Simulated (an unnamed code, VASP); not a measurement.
**Hf2SiOF2 in VASP and in the unnamed code**

```
Hf Si O F
1.0
     4.33235    0.00000    0.00000
     0.00000    4.33235    0.00000
     0.00000    0.00000    4.50420
Hf Si O F
2 1 1 2
Direct
  0.00000 0.50000 0.50000
  0.50000 0.00000 0.50000
  0.00000 0.00000 0.00000
  0.00000 0.00000 0.50000
  0.50000 0.50000 0.73578
  0.50000 0.50000 0.26422
```

Change from the starting cell: species swapped into the LaCr2Si2C type (P4/mmm, No. 123).

Alike in both runs: functional PBE; k mesh 4 × 4 × 4; occupations gaussian, width 0.1 eV; no spin polarisation.

The unnamed code relaxed the structure, and its values are those at the end. VASP's run is a single point on that final structure, the one shown.

|  | VASP | unnamed code |
| --- | --- | --- |
| version | VASP 6.6.1 | unnamed code |
| potentials or method | VASP PAW PBE potentials, release 64 (Hf_pv, Si, O, F) | scalar-relativistic, plane waves, PAW |
| plane-wave cutoff (eV) | 520 | 420 |
| valence electrons in the cell | 44 | 76 |

|  | VASP | unnamed code | unnamed code less VASP |
| --- | --- | --- | --- |
| gap on the k mesh at the Fermi level (eV) | none | none | - |
| pressure (GPa) | -1.4 | 0.2 | +1.64 |
| rms of the force components (eV/Å) | 0.028 | 0.001 | -0.0272 |

A gap of «none» marks a metal or a gap that the smearing closes. VASP's potentials hold 44 valence electrons a cell and the unnamed code's 76, so a difference there can come from the potentials and not from the codes.

The k mesh is coarse, so the values compare programs but aren't converged. Spin-orbit coupling is off throughout.

Time and hardware:

|  | VASP | unnamed code |
| --- | --- | --- |
| wall time | not given | 97 s |
| run on | 1 core | 1 thread |
| processor | Intel Xeon 6975P-C (Granite Rapids) | Intel Xeon at 2.5 GHz (Skylake/Cascade Lake) |
| launch command | `mpirun -np 1 vasp_std > vasp.out` | `dft run input.yaml --threads 1 --pin off --max-ram 2560MiB --backend cpu --events-out ev --progress --plain --runs-dir out` |

Each time is that of a single run on a host shared with other jobs, which can slow it. The unnamed code's time covers its whole relaxation, of 9 steps. The unnamed code was a development build.
